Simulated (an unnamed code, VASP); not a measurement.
# One calculation of H2CCl2, two programs

Contents of INCAR:

```
SYSTEM = H2CCl2
  PREC = Accurate
  ENCUT = 520
  EDIFF = 1E-6
  ISMEAR = 0
  SIGMA = 0.1
  LREAL = .FALSE.
  LASPH = .TRUE.
  NELM = 60
  ALGO = Normal
  ISIF = 2
  LWAVE = .FALSE.
  LCHARG = .FALSE.
  LDIPOL = .TRUE.
  IDIPOL = 3
  DIPOL = 0.5 0.5 0.670
  GGA = PE
  IVDW = 12
  NBANDS = 18
```

File KPOINTS:

```
regular mesh
0
G
  4 4 1
  0 0 0
```

POSCAR

```
H2CCl2
1.0
    5.8027911561      0.0000000000      0.0000000000
   -2.9013955780      5.0253645540      0.0000000000
    0.0000000000      0.0000000000     24.5495591388
Cl C H
2 1 2
Direct
    0.1173933529      0.5676682668      0.6692498743
   -0.1562803693     -0.0172702968      0.6694202071
    0.1562775657      0.2827883749      0.6699905695
    0.2645293843      0.2870380226      0.6330432554
    0.2626732018      0.2871501426      0.7070063347
```

Input for the unnamed code:

```yaml
crystal:
  lattice:
    - [5.8027911561, 0.0, 0.0]
    - [-2.901395578, 5.025364554, 0.0]
    - [0.0, 0.0, 24.5495591388]
  atoms:
    - { symbol: Cl, position: [0.1173933529, 0.5676682668, 0.6692498743] }
    - { symbol: C, position: [0.1562775657, 0.2827883749, 0.6699905695] }
    - { symbol: Cl, position: [-0.1562803693, -0.0172702968, 0.6694202071] }
    - { symbol: H, position: [0.2645293843, 0.2870380226, 0.6330432554] }
    - { symbol: H, position: [0.2626732018, 0.2871501426, 0.7070063347] }
basis:
  ecutwfc: 420
kpoints:
  mp_grid: { grid: [4, 4, 1] }
hamiltonian:
  xc: pbe
  dispersion: d3bj
scf:
  occupations: { method: gaussian, width: 0.1 }
output:
  forces: true
  eigenvalues: true
  write_density: true
  volumetric_format: npy
efield:
  axis: 3
  dipole_correction: true
  ramp_width: 0.04
```

Alike in both runs: task single point; functional PBE; dispersion D3(BJ); k mesh 4 × 4 × 1; occupations gaussian, width 0.1 eV; no spin polarisation.

|  | VASP | unnamed code |
| --- | --- | --- |
| version | VASP 6.6.1 | unnamed code |
| potentials or method | VASP PAW PBE potentials, release 64 (Cl, C, H) | scalar-relativistic, plane waves, PAW |
| plane-wave cutoff (eV) | 520 | 420 |
| valence electrons in the cell | 20 | 20 |

|  | VASP | unnamed code | unnamed code less VASP |
| --- | --- | --- | --- |
| gap on the k mesh at the Fermi level (eV) | 5.19 | 5.15 | -0.043 |
| rms of the force components (eV/Å) | 0.068 | 0.076 | +0.0080 |

Cost of the runs:

- unnamed code: 1.1 s of wall time on 4 threads of an AMD EPYC 9R45 (Zen 5), started by `dft run input.yaml --threads 4 --pin off --max-ram 10240MiB --backend cpu --events-out ev --progress --plain --runs-dir out`.

Each run was timed once on a host shared with other jobs, which can slow it. A run may also have computed things that aren't shown. The unnamed code was a development build. These times show the scale of the cost.
